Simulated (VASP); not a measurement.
Here is a VASP 6.6.1 calculation.

INCAR

```
SYSTEM = SnO2
PREC = Accurate ; ENCUT = 600
EDIFF = 1E-6 ; ISMEAR = 1
SIGMA = 0.01 ; LREAL = .False.
LASPH = .True. ; NELM = 120
ALGO = Normal ; ISIF = 2
LWAVE = .False. ; LCHARG = .False.
GGA = CA ; NBANDS = 20
GGA_COMPAT = .False.
```

The input KPOINTS:

```
regular mesh
0
Gamma
  8 8 8
  0 0 0
```

File POSCAR:

```
SnO2
1.0
    1.6170930000      0.9336290000      4.8005930000
   -1.6170930000      0.9336290000      4.8005930000
    0.0000000000     -1.8672580000      4.8005930000
Sn O
1 2
Direct
    0.5000000000      0.5000000000      0.5000000000
    0.2371700000      0.2371700000      0.2371700000
    0.7628300000      0.7628300000      0.7628300000
```

Potentials or basis: VASP PAW LDA potentials, release 64 (Sn_d, O).

The run is started by

```sh
$ cat potpaw_LDA.64/Sn_d/POTCAR potpaw_LDA.64/O/POTCAR > POTCAR
$ mpirun -np 1 vasp_std > vasp.out
```

(1) Predict the largest force.

(2) Predict the band gap on the k mesh.

(3) Predict the pressure.

## Answers

(1) 0.619 eV/Å.

(2) 1.77 eV (least direct gap 1.90 eV).

(3) -8.6 GPa.

Caveat: the cell stands under tension; spin-orbit coupling is left out, which moves the levels of the heavy elements.

Cost: the LDA single point behind this (3 atoms in its input) took 3.1 min on one MPI rank of Intel Xeon (Emerald Rapids). The host was shared with other jobs, which can slow a run.
